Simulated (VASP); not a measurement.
# HfB2 (P6/mmm) in VASP: single point with PBEsol

Aim: the single point of HfB2 with PBEsol.

Everything below comes from runs of VASP 6.6.1. Logs are shortened: lines on timing, memory, paths and dates and some standing lists are left out, and cuts for length are marked.

### 1 The cell of the first run

The structure is hexagonal, space group P6/mmm (No. 191). The conventional cell has a = 3.140 Å, b = 3.140 Å, c = 3.480 Å, α = 90.00°, β = 90.00°, γ = 120.00°. Within 3.3 Å of Hf (site symmetry 6/mmm) lie 12 B at 2.51 Å and 6 Hf at 3.14 Å. B (site symmetry -6m2) has 3 B at 1.81 Å within 2.4 Å.

### 2 Single point, PBEsol

The input, INCAR:

```
ALGO = Normal ; EDIFF = 1E-6
ENCUT = 500 ; GGA = PS
GGA_COMPAT = False ; ISIF = 2
ISMEAR = -1 ; LASPH = True
LCHARG = False ; LREAL = False
LWAVE = False ; NBANDS = 15
NELM = 120 ; PREC = Accurate
SIGMA = 0.1
```

The input, KPOINTS:

```
k-points
0
Gamma
  8 8 7
```

The input, POSCAR:

```
HfB2
1.0
    3.1400000000      0.0000000000      0.0000000000
   -1.5700000000      2.7193197679      0.0000000000
    0.0000000000      0.0000000000      3.4800000000
Hf B
1 2
Direct
    0.0000000000      0.0000000000      0.0000000000
    0.3333333333      0.6666666667      0.5000000000
    0.6666666667      0.3333333333      0.5000000000
```

Potentials or basis: VASP PAW PBE potentials, release 64 (Hf_pv, B).

On the command line:

```bash
$ cat potpaw_PBE.64/Hf_pv/POTCAR potpaw_PBE.64/B/POTCAR > POTCAR
$ mpirun -np 1 vasp_std > vasp.out
```

OUTCAR:

```text
EDIFF = 1E-6
   ENCUT = 500
   GGA = PS
   ISIF = 2
   ISMEAR = -1
   LASPH = True
   LREAL = False
   NELM = 120
   PREC = Accurate

 ion  position               nearest neighbor table
   1  0.000  0.000  0.000-   2 2.51   3 2.51   2 2.51   3 2.51   3 2.51   3 2.51   2 2.51   2 2.51
                             3 2.51   3 2.51   2 2.51   2 2.51
   2  0.333  0.667  0.500-   3 1.81   3 1.81   3 1.81   1 2.51   1 2.51   1 2.51   1 2.51   1 2.51
                             1 2.51
   3  0.667  0.333  0.500-   2 1.81   2 1.81   2 1.81   1 2.51   1 2.51   1 2.51   1 2.51   1 2.51
                             1 2.51

  LATTYP: Found a hexagonal cell.
 ALAT       =     3.1400000000
 C/A-ratio  =     1.1082802548

  Lattice vectors:

 A1 = (   3.1400000000,   0.0000000000,   0.0000000000)
 A2 = (  -1.5700000000,   2.7193197679,   0.0000000000)
 A3 = (   0.0000000000,   0.0000000000,   3.4800000000)

Analysis of symmetry for initial positions (statically):
=====================================================================
 Subroutine PRICEL returns:
 Original cell was already a primitive cell.

 Routine SETGRP: Setting up the symmetry group for a
 hexagonal supercell.

 Subroutine GETGRP returns: Found 24 space group operations
 (whereof 24 operations were pure point group operations)
 out of a pool of 24 trial point group operations.

The static configuration has the point symmetry D_6h.

Analysis of symmetry for dynamics (positions and initial velocities):
=====================================================================
 Subroutine PRICEL returns:
 Original cell was already a primitive cell.

 Routine SETGRP: Setting up the symmetry group for a
 hexagonal supercell.

 Subroutine GETGRP returns: Found 24 space group operations
 (whereof 24 operations were pure point group operations)
 out of a pool of 24 trial point group operations.

The dynamic configuration has the point symmetry D_6h.

 Subroutine INISYM returns: Found 24 space group operations
 (whereof 24 operations are pure point group operations),
 and found     1 'primitive' translations

----------------------------------------------------------------------------------------

                                     Primitive cell

  volume of cell :      29.7146

  direct lattice vectors                    reciprocal lattice vectors
     3.140000000  0.000000000  0.000000000     0.318471338  0.183869512  0.000000000
[... 100 lines left out ...]
   NUPDOWN=      -1.0000    fix difference up-down
   EMIN   =  10.00;   EMAX   =-10.00  energy-range for DOS
   EFERMI =   0.00;   METHOD = LEGACY
   ISMEAR =    -1;   SIGMA  =   0.10  broadening in eV -4-tet -1-fermi 0-gaus
   EFERMI_NEDOS =   21; number of points for ismear=-14 and -15
   IALGO  =     38    algorithm
   IMIX   =      4    mixing-type and parameters
     AMIX     =   0.40;   BMIX     =  1.00
     AMIX_MAG =   1.60;   BMIX_MAG =  1.00
  volume/ion in A,a.u.               =       9.90        66.84
  Fermi-wavevector in a.u.,A,eV,Ry     =   1.331860  2.516850 24.134693  1.773850
  Thomas-Fermi vector in A             =   2.460838
   LORBIT       =      0    0 simple, 1 ext, 2 COOP (PROOUT), +10 PAW based schemes
   GGA     = PS    functional components
   LHFCALC =     F    Hartree Fock is set to
   AEXX    =    0.0000 exact exchange contribution
   IVDW    =     0    specifies the selected vdW correction
   LEPSILON=     F    determine dielectric tensor
   LRPA    =     F    only Hartree local field effects (RPA)
 non-spin polarized calculation
  energy-cutoff  :      500.00
  volume of cell :       29.71
 maximum number of plane-waves:       772
 NGX is ok and might be reduce to    24

 number of electron      15.9999998 magnetization

 Free energy of the ion-electron system (eV)
  ---------------------------------------------------
  ext. energy  EPLUGINS =         0.00000000
  ---------------------------------------------------
  free energy    TOTEN  =       -27.85869167 eV

  energy without entropy =      -27.85013158  energy(sigma->0) =      -27.85441162

 E-fermi :   7.6541     XC(G=0): -12.6812

 val. band max:        7.3938173292   @ k =   0.1250   0.0000   0.4286
 cond. band min:       7.7652376464   @ k =   0.3750   0.1250   0.0000
 fundamental gap:      0.3714203173
 Fermi energy:         7.6540944893

 k-point     1 :       0.0000    0.0000    0.0000
  band No.  band energies     occupation
      1     -23.0275      2.00000
      2     -22.5142      2.00000
      3     -22.5142      2.00000
      4      -6.1741      2.00000
      5       4.5099      2.00000
      6       4.6640      2.00000
      7       4.6640      2.00000
      8       4.8018      2.00000
      9      11.5445      0.00000
     10      11.5445      0.00000
     11      12.2170      0.00000
     12      12.2170      0.00000
     13      12.5469      0.00000
     14      12.5469      0.00000
[... 401 lines left out ...]
      2     -23.0624      2.00000
      3     -22.6497      2.00000
      4      -3.1120      2.00000
      5       0.0136      2.00000
      6       3.3313      2.00000
      7       3.4673      2.00000
      8       4.8600      2.00000
      9       9.2701      0.00000
     10      11.5790      0.00000
     11      13.0922      0.00000
     12      13.6989      0.00000
     13      14.1918      0.00000
     14      16.5345      0.00000
     15      19.0422      0.00000

 [... further k-points ...]

------------------------ aborting loop because EDIFF is reached ----------------------------------------

  FORCE on cell =-STRESS in cart. coord.  units (eV):
  Direction    XX          YY          ZZ          XY          YZ          ZX
  --------------------------------------------------------------------------------------
  -------------------------------------------------------------------------------------
  Total       -0.7136144     -0.7136144     -1.0501608      0.0000000     -0.0000000      0.0000000
  in kB      -38.4773368    -38.4773368    -56.6235676      0.0000000     -0.0000000      0.0000000
  external PRESSURE =     -44.5260804 kB  Pullay stress =       0.0000000 kB

 VOLUME and BASIS-vectors are now :
 -----------------------------------------------------------------------------
  energy-cutoff  :      500.00
  volume of cell :       29.71
      direct lattice vectors                 reciprocal lattice vectors
     3.140000000  0.000000000  0.000000000     0.318471338  0.183869512  0.000000000
    -1.570000000  2.719319768  0.000000000     0.000000000  0.367739025  0.000000000
     0.000000000  0.000000000  3.480000000     0.000000000  0.000000000  0.287356322

 POSITION                                       TOTAL-FORCE (eV/Angst)
 -----------------------------------------------------------------------------------
      0.00000      0.00000      0.00000        -0.000000      0.000000      0.000000
     -0.00000      1.81288      1.74000        -0.000000      0.000000      0.000000
      1.57000      0.90644      1.74000         0.000000      0.000000      0.000000
 -----------------------------------------------------------------------------------
    total drift:                               -0.000000      0.000000      0.000000

  FREE ENERGIE OF THE ION-ELECTRON SYSTEM (eV)
  ---------------------------------------------------
  free  energy   TOTEN  =       -27.8586916672 eV

  energy  without entropy=      -27.8501315769  energy(sigma->0) =      -27.85441162
```

stdout:

```text
POSCAR found type information on POSCAR HfB
 POSCAR found :  2 types and       3 ions
 scaLAPACK will be used
 -----------------------------------------------------------------------------
|                                                                             |
|                                                                             |
|     You enforced a specific xc type in the INCAR file but a different       |
|     I HOPE YOU KNOW WHAT YOU ARE DOING!                                     |
|                                                                             |
 -----------------------------------------------------------------------------

 LDA part: xc-table for (Slater+PW92), standard interpolation
 POSCAR, INCAR and KPOINTS ok, starting setup
 FFT: planning ... GRIDC
 FFT: planning ... GRID_SOFT
 FFT: planning ... GRID
 WAVECAR not read
 entering main loop
```

Run time: 12 s. Hardware: 1 thread of Intel Xeon 8481C, shared host; peak memory 0.15 GiB.

What came out:

```yaml
Free_energy: -27.8587 eV
Pressure: -4.5 GPa
Band_gap_on_the_k_mesh: zero (bands 8 and 9 overlap by 0.33 eV)
```

Stress tensor (GPa, compression positive):
```
-3.85  0.00  0.00
 0.00 -3.85  0.00
 0.00  0.00 -5.66
```

Levels at points of the mesh, in eV from the Fermi level:
| k point | band 4 | band 5 | band 6 | band 7 | band 8 | band 9 | band 10 | band 11 | band 12 | band 13 |
| --- | --- | --- | --- | --- | --- | --- | --- | --- | --- | --- |
| (0.00, 0.00, 0.00) | -13.83 | -3.14 | -2.99 | -2.99 | -2.85 | 3.89 | 3.89 | 4.56 | 4.56 | 4.89 |
| (0.50, 0.00, 0.00) | -9.87 | -9.10 | -4.23 | -3.51 | -3.00 | 2.04 | 2.59 | 5.48 | 5.62 | 6.20 |

Caveat: the cell stands under tension; the PAW data sets were made with another functional, which shifts forces and pressure a little; spin-orbit coupling is left out, which moves the levels of the heavy elements.

The gap in the log of VASP goes by the Fermi energy; the results here count the filled bands.